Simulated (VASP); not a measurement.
# Si10Se19 (a cell with a defect) in VASP: single point with PBE

Aim: the single point of Si10Se19 (a cell with a defect) with PBE.

All numbers are computed with VASP 6.6.1; they aren't measurements. Logs are shortened: lines on timing, memory, paths and dates and some standing lists are left out, and cuts for length are marked.

## 1. The cell of the first run

The cell holds a defect, 29 atoms: a = 9.563 Å, b = 9.946 Å, c = 9.277 Å, α = 90.00°, β = 90.00°, γ = 90.00°.

## 2. Single point, PBE

File INCAR:

```
SYSTEM = Si10Se19
  PREC = Accurate
  ENCUT = 400
  EDIFF = 1E-6
  ISMEAR = -1
  SIGMA = 0.1
  LREAL = .FALSE.
  LASPH = .TRUE.
  NELM = 120
  ALGO = Normal
  ISIF = 2
  LWAVE = .FALSE.
  LCHARG = .TRUE.
  GGA = PE
  LELF = .TRUE.
  LVHAR = .TRUE.
  NBANDS = 97
  GGA_COMPAT = .FALSE.
```

File KPOINTS:

```
regular mesh
0
G
  1 1 1
  0 0 0
```

File POSCAR:

```
Si10Se19
1.0
    9.5634020000      0.0000000000      0.0000000000
    0.0000000000      9.9459380000      0.0000000000
    0.0000000000      0.0000000000      9.2765000000
Si Se
10 19
Direct
    0.2142320000      0.0958680000      0.3896830000
    0.2605870000      0.8212890000      0.9299980000
    0.8772360000      0.4164330000      0.5849880000
    0.7605940000      0.6581780000      0.2731360000
    0.1387410000      0.7299050000      0.5629950000
    0.5206150000      0.5559800000      0.7614460000
    0.3874920000      0.1908200000      0.7540050000
    0.7866690000      0.1246890000      0.8292780000
    0.8718700000      0.3088180000      0.1999760000
    0.3872360000      0.7801450000      0.2834020000
    0.1133250000      0.6936820000      0.8016740000
    0.7490710000      0.3086570000      0.4109320000
    0.0373080000      0.5432270000      0.4584130000
    0.7575210000      0.5545510000      0.7424810000
    0.9653220000      0.2547620000      0.7368750000
    0.5946730000      0.0952410000      0.6847590000
    0.7125590000      0.2105050000      0.0483520000
    0.1860820000      0.7625000000      0.1556600000
    0.4870260000      0.7609610000      0.8765660000
    0.5428380000      0.6286090000      0.1829680000
    0.9082850000      0.5280330000      0.1316440000
    0.2796700000      0.2613920000      0.5476160000
    0.8186610000      0.8779830000      0.2559710000
    0.8670860000      0.9091380000      0.8696480000
    0.0820880000      0.1859910000      0.2050700000
    0.2435570000      0.0477360000      0.8878540000
    0.3712780000      0.7070370000      0.5130580000
    0.4234110000      0.0081920000      0.2947110000
    0.0652000000      0.9419680000      0.5018410000
```

Potentials or basis: VASP PAW PBE potentials, release 64 (Si, Se).

Run with:

```sh
cat potpaw_PBE.64/Si/POTCAR potpaw_PBE.64/Se/POTCAR > POTCAR
mpirun -np 1 vasp_gam > vasp.out
```

OUTCAR:

```text
SYSTEM = Si10Se19
   PREC = Accurate
   ENCUT = 400
   EDIFF = 1E-6
   ISMEAR = -1
   LREAL = .FALSE.
   LASPH = .TRUE.
   NELM = 120
   ISIF = 2
   GGA = PE

 ion  position               nearest neighbor table
   1  0.214  0.096  0.390-  22 2.29  25 2.31  29 2.34  28 2.35
   2  0.261  0.821  0.930-  11 2.24  18 2.29  26 2.29  19 2.30
   3  0.877  0.416  0.585-  12 2.29  15 2.30  13 2.30  14 2.31
   4  0.761  0.658  0.273-  23 2.26  20 2.26  21 2.32
   5  0.139  0.730  0.563-  11 2.26  27 2.28  29 2.29  13 2.31
   6  0.521  0.556  0.761-  14 2.27  19 2.32
   7  0.387  0.191  0.754-  22 2.29  16 2.29  26 2.34
   8  0.787  0.125  0.829-  16 2.29  15 2.31  24 2.31  17 2.32
   9  0.872  0.309  0.200-  12 2.28  17 2.29  21 2.30  25 2.35
  10  0.387  0.780  0.283-  27 2.26  18 2.27  28 2.30  20 2.31
  11  0.113  0.694  0.802-   2 2.24   5 2.26
  12  0.749  0.309  0.411-   9 2.28   3 2.29
  13  0.037  0.543  0.458-   3 2.30   5 2.31
  14  0.758  0.555  0.742-   6 2.27   3 2.31
  15  0.965  0.255  0.737-   3 2.30   8 2.31
  16  0.595  0.095  0.685-   7 2.29   8 2.29
  17  0.713  0.211  0.048-   9 2.29   8 2.32
  18  0.186  0.763  0.156-  10 2.27   2 2.29
  19  0.487  0.761  0.877-   2 2.30   6 2.32
  20  0.543  0.629  0.183-   4 2.26  10 2.31
  21  0.908  0.528  0.132-   9 2.30   4 2.32
  22  0.280  0.261  0.548-   7 2.29   1 2.29
  23  0.819  0.878  0.256-   4 2.26
  24  0.867  0.909  0.870-   8 2.31
  25  0.082  0.186  0.205-   1 2.31   9 2.35
  26  0.244  0.048  0.888-   2 2.29   7 2.34
  27  0.371  0.707  0.513-  10 2.26   5 2.28
  28  0.423  0.008  0.295-  10 2.30   1 2.35
  29  0.065  0.942  0.502-   5 2.29   1 2.34

  LATTYP: Found a simple orthorhombic cell.
 ALAT       =     9.2765000000
 B/A-ratio  =     1.0309278284
 C/A-ratio  =     1.0721649329

  Lattice vectors:

 A1 = (   0.0000000000,   0.0000000000,   9.2765000000)
 A2 = (   9.5634020000,   0.0000000000,   0.0000000000)
 A3 = (   0.0000000000,   9.9459380000,   0.0000000000)

Analysis of symmetry for initial positions (statically):
=====================================================================
 Subroutine PRICEL returns:
 Original cell was already a primitive cell.

 Routine SETGRP: Setting up the symmetry group for a
 simple orthorhombic supercell.

 Subroutine GETGRP returns: Found  1 space group operations
 (whereof  1 operations were pure point group operations)
 out of a pool of  8 trial point group operations.

The static configuration has the point symmetry C_1 .

[... 146 lines left out ...]
   IBRION =     -1    ionic relax: 0-MD 1-quasi-New 2-CG
   NFREE  =      0    steps in history (QN), initial steepest desc. (CG)
   ISIF   =      2    stress and relaxation
   ISYM   =      2    0-nonsym 1-usesym 2-fastsym
   POTIM  = 0.5000    time-step for ionic-motion
   TEBEG  =    0.0;   TEEND  =   0.0 temperature during run
   PSTRESS=    0.0 pullay stress
   NELECT =     154.0000    total number of electrons
   NUPDOWN=      -1.0000    fix difference up-down
   EMIN   =  10.00;   EMAX   =-10.00  energy-range for DOS
   EFERMI =   0.00;   METHOD = LEGACY
   ISMEAR =    -1;   SIGMA  =   0.10  broadening in eV -4-tet -1-fermi 0-gaus
   EFERMI_NEDOS =   21; number of points for ismear=-14 and -15
   IALGO  =     38    algorithm
   IMIX   =      4    mixing-type and parameters
     AMIX     =   0.40;   BMIX     =  1.00
     AMIX_MAG =   1.60;   BMIX_MAG =  1.00
  volume/ion in A,a.u.               =      30.43       205.32
  Fermi-wavevector in a.u.,A,eV,Ry     =   0.914887  1.728886 11.388334  0.837019
  Thomas-Fermi vector in A             =   2.039566
   LORBIT       =      0    0 simple, 1 ext, 2 COOP (PROOUT), +10 PAW based schemes
   GGA     = PE    functional components
   LHFCALC =     F    Hartree Fock is set to
   AEXX    =    0.0000 exact exchange contribution
   IVDW    =     0    specifies the selected vdW correction
   LEPSILON=     F    determine dielectric tensor
   LRPA    =     F    only Hartree local field effects (RPA)
 non-spin polarized calculation
  energy-cutoff  :      400.00
  volume of cell :      882.35
 maximum number of plane-waves:      8011
 NGX is ok and might be reduce to    64
   NGX = 31   NGY = 33   NGZ = 31

 number of electron     154.0000000 magnetization

 Free energy of the ion-electron system (eV)
  ---------------------------------------------------
  ext. energy  EPLUGINS =         0.00000000
  ---------------------------------------------------
  free energy    TOTEN  =      -124.16371825 eV

  energy without entropy =     -123.82779548  energy(sigma->0) =     -123.99575687

 E-fermi :   1.8436     XC(G=0):  -7.8645

 val. band max:        1.7764857904   @ k =   0.0000   0.0000   0.0000
 cond. band min:       1.8808387990   @ k =   0.0000   0.0000   0.0000
 fundamental gap:      0.1043530085
 Fermi energy:         1.8435717943

 k-point     1 :       0.0000    0.0000    0.0000
  band No.  band energies     occupation
      1     -13.0924      2.00000
      2     -12.5474      2.00000
      3     -12.2688      2.00000
      4     -12.1517      2.00000
      5     -12.1083      2.00000
      6     -11.8852      2.00000
[... 81 lines left out ...]
     88       4.3252      0.00000
     89       4.5279      0.00000
 [bands above 89 left out]

------------------------ aborting loop because EDIFF is reached ----------------------------------------

  FORCE on cell =-STRESS in cart. coord.  units (eV):
  Direction    XX          YY          ZZ          XY          YZ          ZX
  --------------------------------------------------------------------------------------
  -------------------------------------------------------------------------------------
  Total       10.5521769     -3.0030543      8.8173840      3.6026529      1.8730588      1.9367255
  in kB       19.1606544     -5.4529492     16.0106156      6.5417011      3.4011023      3.5167083
  external PRESSURE =       9.9061069 kB  Pullay stress =       0.0000000 kB

 VOLUME and BASIS-vectors are now :
 -----------------------------------------------------------------------------
  energy-cutoff  :      400.00
  volume of cell :      882.35
      direct lattice vectors                 reciprocal lattice vectors
     9.563402000  0.000000000  0.000000000     0.104565300  0.000000000  0.000000000
     0.000000000  9.945938000  0.000000000     0.000000000  0.100543559  0.000000000
     0.000000000  0.000000000  9.276500000     0.000000000  0.000000000  0.107799278

 POSITION                                       TOTAL-FORCE (eV/Angst)
 -----------------------------------------------------------------------------------
      2.04879      0.95350      3.61489         0.229228     -0.733293      0.209264
      2.49210      8.16849      8.62713         0.780610      0.340480     -0.292019
      8.38936      4.14182      5.42664        -0.385568     -0.193171      0.399801
      7.27387      6.54620      2.53375         0.524650      1.385125     -0.252320
      1.32684      7.25959      5.22262         0.396631      0.476594      0.228003
      4.97885      5.52974      7.06355        -1.073881     -1.014584     -0.365290
[... 21 lines left out ...]
      4.04925      0.08148      2.73389         0.208110      0.602701      0.039577
      0.62353      9.36876      4.65533        -0.610071      0.079363      0.289625
 -----------------------------------------------------------------------------------
    total drift:                               -0.000447     -0.000425      0.000114

  FREE ENERGIE OF THE ION-ELECTRON SYSTEM (eV)
  ---------------------------------------------------
  free  energy   TOTEN  =      -124.1637182545 eV

  energy  without entropy=     -123.8277954819  energy(sigma->0) =     -123.99575687
```

stdout:

```text
POSCAR found type information on POSCAR SiSe
 POSCAR found :  2 types and      29 ions
 scaLAPACK will be used
 -----------------------------------------------------------------------------
|                                                                             |
|                                                                             |
|     You have a (more or less) 'large supercell' and for larger cells it     |
|     might be more efficient to use real-space projection operators.         |
|     Therefore, try LREAL= Auto in the INCAR file.                           |
|     Mind: For very accurate calculation, you might also keep the            |
|     reciprocal projection scheme (i.e. LREAL=.FALSE.).                      |
|                                                                             |
 -----------------------------------------------------------------------------

 LDA part: xc-table for (Slater+PW92), standard interpolation
 POSCAR, INCAR and KPOINTS ok, starting setup
 FFT: planning ... GRIDC
 FFT: planning ... GRID_SOFT
 FFT: planning ... GRID
 WAVECAR not read
 entering main loop
```

Wall time 2.2 min (1 thread of Intel Xeon 8481C, shared host); peak memory 0.59 GiB.

What came out:

| Item | Value |
| --- | --- |
| Free energy | -124.1637 eV |
| Pressure | 1.0 GPa |
| Largest force | 1.522 eV/Å |

Forces in eV/Å, atoms in the order of the input:
```
Si   0.229 -0.733  0.209
Si   0.781  0.340 -0.292
Si  -0.386 -0.193  0.400
Si   0.525  1.385 -0.252
Si   0.397  0.477  0.228
Si  -1.074 -1.015 -0.365
Si   0.497 -0.104  0.538
Si   0.193 -0.920  0.732
Si   0.343 -0.045  0.278
Si   0.155  0.533 -0.234
Se  -0.717 -1.160 -0.034
Se  -0.751 -0.200  0.128
Se  -0.035 -0.087 -0.082
Se   0.265  0.842  0.077
Se   0.642  0.127 -0.219
Se   0.025 -0.129 -0.496
Se  -0.881  0.117  0.264
Se  -0.717 -0.311 -0.201
Se   0.988  0.604  0.057
Se  -0.042 -0.574  0.043
Se   0.016  0.047 -0.624
Se   0.066  0.514 -0.463
Se  -0.229 -1.257 -0.043
Se  -0.116  0.970  0.127
Se   0.209  0.073 -0.788
Se  -0.433  0.357  0.272
Se   0.452 -0.339  0.411
Se   0.208  0.603  0.040
Se  -0.610  0.079  0.290
```

Levels at points of the mesh, in eV from the Fermi level:
```
           k point  band 73  band 74  band 75  band 76  band 77  band 78  band 79  band 80  band 81  band 82
(0.00, 0.00, 0.00)    -0.76    -0.70    -0.35    -0.31    -0.07     0.04     0.52     1.14     1.16     1.26
```

Caveat: the k points lie up to 0.68 Å⁻¹ apart.
